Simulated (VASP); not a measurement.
# K (R-3) in VASP: further runs

The runs below take K through single point, with PBE.

Everything below comes from runs of VASP 6.6.1. Logs are shortened: lines on timing, memory, paths and dates and some standing lists are left out, and cuts for length are marked.

## (1) The cell of the first run

Symmetry: R-3, No. 148, trigonal system. The conventional cell has a = 17.952 Å, b = 17.952 Å, c = 4.820 Å, α = 90.00°, β = 90.00°, γ = 120.00°. K (site symmetry 1) has 12 K at 4.31 to 5.61 Å within 5.7 Å.

## (2) Single point, PBE

INCAR

```
SYSTEM = K
  PREC = Accurate
  ENCUT = 520
  EDIFF = 1E-6
  ISMEAR = 0
  SIGMA = 0.1
  LREAL = .FALSE.
  LASPH = .TRUE.
  NELM = 60
  ALGO = Fast
  ISIF = 2
  LWAVE = .FALSE.
  LCHARG = .FALSE.
  GGA = PE
  NBANDS = 36
```

KPOINTS

```
Automatic mesh
0
G
  3 3 3
  0 0 0
```

POSCAR

```
K
1.0
    8.9760203636      5.1823077732      1.6067085000
   -8.9760203636      5.1823077732      1.6067085000
    0.0000000000    -10.3646155463      1.6067085001
K
6
Direct
    0.4422350087      0.2441495021      0.0325090241
    0.0325090241      0.4422350087      0.2441495021
    0.2441495021      0.0325090241      0.4422350087
    0.5577649913      0.7558504979      0.9674909759
    0.9674909759      0.5577649913      0.7558504979
    0.7558504979      0.9674909759      0.5577649913
```

Potentials or basis: VASP PAW PBE potentials, release 64 (K_sv).

Started as:

```bash
$ cat potpaw_PBE.64/K_sv/POTCAR > POTCAR
$ mpirun -np 1 vasp_std > vasp.out
```

OUTCAR:

```text
SYSTEM = K
   PREC = Accurate
   ENCUT = 520
   EDIFF = 1E-6
   ISMEAR = 0
   LREAL = .FALSE.
   LASPH = .TRUE.
   NELM = 60
   ISIF = 2
   GGA = PE

 ion  position               nearest neighbor table
   1  0.442  0.244  0.033-
   2  0.033  0.442  0.244-
   3  0.244  0.033  0.442-
   4  0.558  0.756  0.967-
   5  0.967  0.558  0.756-
   6  0.756  0.967  0.558-

  LATTYP: Found a trigonal (rhomboedric) cell.
 ALAT       =    10.4884111107
 COS(alpha) =    -0.4647997265

  Lattice vectors:

 A1 = (   8.9760203636,   5.1823077732,   1.6067085000)
 A2 = (  -8.9760203636,   5.1823077732,   1.6067085000)
 A3 = (   0.0000000000, -10.3646155463,   1.6067085001)

Analysis of symmetry for initial positions (statically):
=====================================================================
 Subroutine PRICEL returns:
 Original cell was already a primitive cell.

 Routine SETGRP: Setting up the symmetry group for a
 trigonal (rhombohedral) supercell.

 Subroutine GETGRP returns: Found  6 space group operations
 (whereof  6 operations were pure point group operations)
 out of a pool of 12 trial point group operations.

The static configuration has the point symmetry S_6 .

Analysis of symmetry for dynamics (positions and initial velocities):
=====================================================================
 Subroutine PRICEL returns:
 Original cell was already a primitive cell.

 Routine SETGRP: Setting up the symmetry group for a
 trigonal (rhombohedral) supercell.

 Subroutine GETGRP returns: Found  6 space group operations
 (whereof  6 operations were pure point group operations)
 out of a pool of 12 trial point group operations.

The dynamic configuration has the point symmetry S_6 .

 Subroutine INISYM returns: Found  6 space group operations
 (whereof  6 operations are pure point group operations),
 and found     1 'primitive' translations

----------------------------------------------------------------------------------------

                                     Primitive cell

  volume of cell :     448.4307

  direct lattice vectors                    reciprocal lattice vectors
     8.976020364  5.182307773  1.606708500     0.055703973  0.032160704  0.207463478
    -8.976020364  5.182307773  1.606708500    -0.055703973  0.032160704  0.207463478
     0.000000000-10.364615546  1.606708500     0.000000000 -0.064321408  0.207463478

  length of vectors
    10.488411111 10.488411111 10.488411111     0.217205751  0.217205751  0.217205751

  position of ions in fractional coordinates (direct lattice)
     0.442235009  0.244149502  0.032509024
     0.032509024  0.442235009  0.244149502
     0.244149502  0.032509024  0.442235009
     0.557764991  0.755850498  0.967490976
     0.967490976  0.557764991  0.755850498
     0.755850498  0.967490976  0.557764991

  ion indices of the primitive-cell ions
   primitive index   ion index
                 1           1
                 2           2
                 3           3
                 4           4
                 5           5
                 6           6

----------------------------------------------------------------------------------------

 KPOINTS: Automatic mesh

Automatic generation of k-mesh.
 Grid dimensions read from file:
 generate k-points for:    3    3    3

 Generating k-lattice:

  Cartesian coordinates                     Fractional coordinates (reciprocal lattice)
     0.018567991  0.010720235  0.069154493     0.333333333  0.000000000 -0.000000000
    -0.018567991  0.010720235  0.069154493     0.000000000  0.333333333 -0.000000000
     0.000000000 -0.021440469  0.069154493     0.000000000  0.000000000  0.333333333

  Length of vectors
     0.072401917  0.072401917  0.072401917

  Shift w.r.t. Gamma in fractional coordinates (k-lattice)
     0.000000000  0.000000000  0.000000000

 Subroutine IBZKPT returns following result:
 ===========================================

 Found      6 irreducible k-points:

 Following reciprocal coordinates:
            Coordinates               Weight
  0.000000  0.000000  0.000000      1.000000
  0.333333  0.000000 -0.000000      6.000000
  0.333333  0.333333 -0.000000      6.000000
 -0.333333  0.333333  0.000000      6.000000
  0.333333  0.333333  0.333333      2.000000
 -0.333333  0.333333  0.333333      6.000000
   k-points           NKPTS =      6   k-points in BZ     NKDIM =      6   number of bands    NBANDS=     36
   number of dos      NEDOS =    301   number of ions     NIONS =      6
   total plane-waves  NPLWV = 512000
   dimension x,y,z NGX =    80 NGY =   80 NGZ =   80
   dimension x,y,z NGXF=   160 NGYF=  160 NGZF=  160
   ions per type =               6
   NGX,Y,Z   is equivalent  to a cutoff of  12.68, 12.68, 12.68 a.u.
   NGXF,Y,Z  is equivalent  to a cutoff of  25.36, 25.36, 25.36 a.u.
 SYSTEM =  K
   PREC   = accura    normal or accurate (medium, high low for compatibility)
   ISTART =      0    job   : 0-new  1-cont  2-samecut
   ICHARG =      2    charge: 1-file 2-atom 10-const
   ISPIN  =      1    spin polarized calculation?
   LNONCOLLINEAR =      F non collinear calculations
   LSORBIT =      F    spin-orbit coupling
   LASPH  =      T    aspherical Exc in radial PAW
   ENCUT  =  520.0 eV  38.22 Ry    6.18 a.u.  19.50 19.50 19.50*2*pi/ulx,y,z
   NELM   =     60;   NELMIN=  2; NELMDL= -5     # of ELM steps
   EDIFF  = 0.1E-05   stopping-criterion for ELM
   LREAL  =      F    real-space projection
   EDIFFG = 0.1E-04   stopping-criterion for IOM
   NSW    =      0    number of steps for IOM
   IBRION =     -1    ionic relax: 0-MD 1-quasi-New 2-CG
   NFREE  =      0    steps in history (QN), initial steepest desc. (CG)
   ISIF   =      2    stress and relaxation
   ISYM   =      2    0-nonsym 1-usesym 2-fastsym
   POTIM  = 0.5000    time-step for ionic-motion
   TEBEG  =    0.0;   TEEND  =   0.0 temperature during run
   PSTRESS=    0.0 pullay stress
   NELECT =      54.0000    total number of electrons
   NUPDOWN=      -1.0000    fix difference up-down
   EMIN   =  10.00;   EMAX   =-10.00  energy-range for DOS
   EFERMI =   0.00;   METHOD = LEGACY
   ISMEAR =     0;   SIGMA  =   0.10  broadening in eV -4-tet -1-fermi 0-gaus
   EFERMI_NEDOS =   21; number of points for ismear=-14 and -15
   IALGO  =     68    algorithm
   IMIX   =      4    mixing-type and parameters
     AMIX     =   0.40;   BMIX     =  1.00
     AMIX_MAG =   1.60;   BMIX_MAG =  1.00
  volume/ion in A,a.u.               =      74.74       504.36
  Fermi-wavevector in a.u.,A,eV,Ry     =   0.808427  1.527706  8.892151  0.653555
  Thomas-Fermi vector in A             =   1.917231
   LORBIT       =      0    0 simple, 1 ext, 2 COOP (PROOUT), +10 PAW based schemes
   GGA     = PE    functional components
   LHFCALC =     F    Hartree Fock is set to
   AEXX    =    0.0000 exact exchange contribution
   IVDW    =     0    specifies the selected vdW correction
   LEPSILON=     F    determine dielectric tensor
   LRPA    =     F    only Hartree local field effects (RPA)
 non-spin polarized calculation
 RMM-DIIS sequential band-by-band and
 Gauss-broadening in eV      SIGMA  =   0.10
  energy-cutoff  :      520.00
  volume of cell :      448.43
 maximum number of plane-waves:     12097
 NGX is ok and might be reduce to    80
   NGX = 39   NGY = 39   NGZ = 39

 number of electron      54.0000002 magnetization

 Free energy of the ion-electron system (eV)
  ---------------------------------------------------
  ext. energy  EPLUGINS =         0.00000000
  ---------------------------------------------------
  free energy    TOTEN  =        -6.08896362 eV

  energy without entropy =       -6.06928783  energy(sigma->0) =       -6.07912573

 E-fermi :  -0.2225     XC(G=0):  -5.5869

 val. band max:       -0.2341266635   @ k =   0.3333   0.0000  -0.0000
 cond. band min:      -0.0812506284   @ k =   0.3333   0.0000  -0.0000
 fundamental gap:      0.1528760352
 Fermi energy:        -0.2225062864

 k-point     1 :       0.0000    0.0000    0.0000
  band No.  band energies     occupation
      1     -32.3393      2.00000
      2     -32.3342      2.00000
      3     -32.3342      2.00000
      4     -32.3328      2.00000
      5     -32.3312      2.00000
      6     -32.3312      2.00000
[... 28 lines left out ...]
     35       2.7818      0.00000
     36       2.8410      0.00000

 k-point     2 :       0.3333    0.0000   -0.0000
  band No.  band energies     occupation
      1     -32.3363      2.00000
      2     -32.3342      2.00000
      3     -32.3334      2.00000
      4     -32.3330      2.00000
      5     -32.3314      2.00000
      6     -32.3307      2.00000
[... 28 lines left out ...]
     35       1.9822      0.00000
     36       2.1629      0.00000

 k-point     3 :       0.3333    0.3333   -0.0000
  band No.  band energies     occupation
      1     -32.3354      2.00000
      2     -32.3351      2.00000
      3     -32.3342      2.00000
      4     -32.3320      2.00000
      5     -32.3319      2.00000
      6     -32.3305      2.00000
[... 28 lines left out ...]
     35       1.8678      0.00000
     36       2.0515      0.00000

 k-point     4 :      -0.3333    0.3333    0.0000
  band No.  band energies     occupation
      1     -32.3383      2.00000
      2     -32.3357      2.00000
      3     -32.3343      2.00000
      4     -32.3336      2.00000
      5     -32.3311      2.00000
      6     -32.3300      2.00000
[... 28 lines left out ...]
     35       2.2406      0.00000
     36       2.8950      0.00000

 k-point     5 :       0.3333    0.3333    0.3333
  band No.  band energies     occupation
      1     -32.3367      2.00000
      2     -32.3367      2.00000
      3     -32.3359      2.00000
      4     -32.3321      2.00000
      5     -32.3321      2.00000
      6     -32.3296      2.00000
[... 28 lines left out ...]
     35       1.8266      0.00000
     36       2.0697      0.00000

 k-point     6 :      -0.3333    0.3333    0.3333
  band No.  band energies     occupation
      1     -32.3358      2.00000
      2     -32.3346      2.00000
      3     -32.3333      2.00000
      4     -32.3330      2.00000
      5     -32.3325      2.00000
      6     -32.3299      2.00000
[... 28 lines left out ...]
     35       1.7459      0.00000
     36       2.0260      0.00000

------------------------ aborting loop because EDIFF is reached ----------------------------------------

  FORCE on cell =-STRESS in cart. coord.  units (eV):
  Direction    XX          YY          ZZ          XY          YZ          ZX
  --------------------------------------------------------------------------------------
  -------------------------------------------------------------------------------------
  Total        0.4430279      0.4430279      0.4562751     -0.0000000      0.0000000     -0.0000000
  in kB        1.5828737      1.5828737      1.6302041     -0.0000000      0.0000000     -0.0000000
  external PRESSURE =       1.5986505 kB  Pullay stress =       0.0000000 kB

 VOLUME and BASIS-vectors are now :
 -----------------------------------------------------------------------------
  energy-cutoff  :      520.00
  volume of cell :      448.43
      direct lattice vectors                 reciprocal lattice vectors
     8.976020364  5.182307773  1.606708500     0.055703973  0.032160704  0.207463478
    -8.976020364  5.182307773  1.606708500    -0.055703973  0.032160704  0.207463478
     0.000000000-10.364615546  1.606708500     0.000000000 -0.064321408  0.207463478

 POSITION                                       TOTAL-FORCE (eV/Angst)
 -----------------------------------------------------------------------------------
      1.77802      3.22011      1.15505        -0.012170     -0.006238      0.018965
     -3.67771     -0.07025      1.15505         0.011487     -0.007420      0.018965
      1.89969     -3.14987      1.15505         0.000682      0.013658      0.018965
     -1.77802     -3.22011      3.66507         0.012170      0.006238     -0.018965
      3.67771      0.07025      3.66507        -0.011487      0.007420     -0.018965
     -1.89969      3.14987      3.66507        -0.000682     -0.013658     -0.018965
 -----------------------------------------------------------------------------------
    total drift:                               -0.000000      0.000000     -0.000000

  FREE ENERGIE OF THE ION-ELECTRON SYSTEM (eV)
  ---------------------------------------------------
  free  energy   TOTEN  =        -6.0889636246 eV

  energy  without entropy=       -6.0692878268  energy(sigma->0) =       -6.07912573
```

Run time: 3.9 min. Hardware: 1 thread of Intel Xeon 6975P-C (Granite Rapids), shared host; peak memory 0.92 GiB.

What came out:

```
Free energy            : -6.0890 eV
Pressure               : 0.2 GPa
Largest force          : 0.023 eV/Å
Band gap on the k mesh : zero (bands 27 and 28 overlap by 0.56 eV)
```

Forces in eV/Å, atoms in the order of the input:
```
K   -0.012 -0.006  0.019
K    0.011 -0.007  0.019
K    0.001  0.014  0.019
K    0.012  0.006 -0.019
K   -0.011  0.007 -0.019
K   -0.001 -0.014 -0.019
```

Levels at points of the mesh, in eV from the Fermi level:
```csv
k point,band 23,band 24,band 25,band 26,band 27,band 28,band 29,band 30,band 31,band 32
"(0.00, 0.00, 0.00)",-15.56,-15.55,-2.07,-0.24,-0.13,-0.13,-0.13,-0.13,0.28,2.29
```

Caveat: the k points lie up to 0.45 Å⁻¹ apart, too coarse for converged energies and pressures of a metal.

(Part 1 of 2 ends here.)

The gap in the log of VASP goes by the Fermi energy; the results here count the filled bands.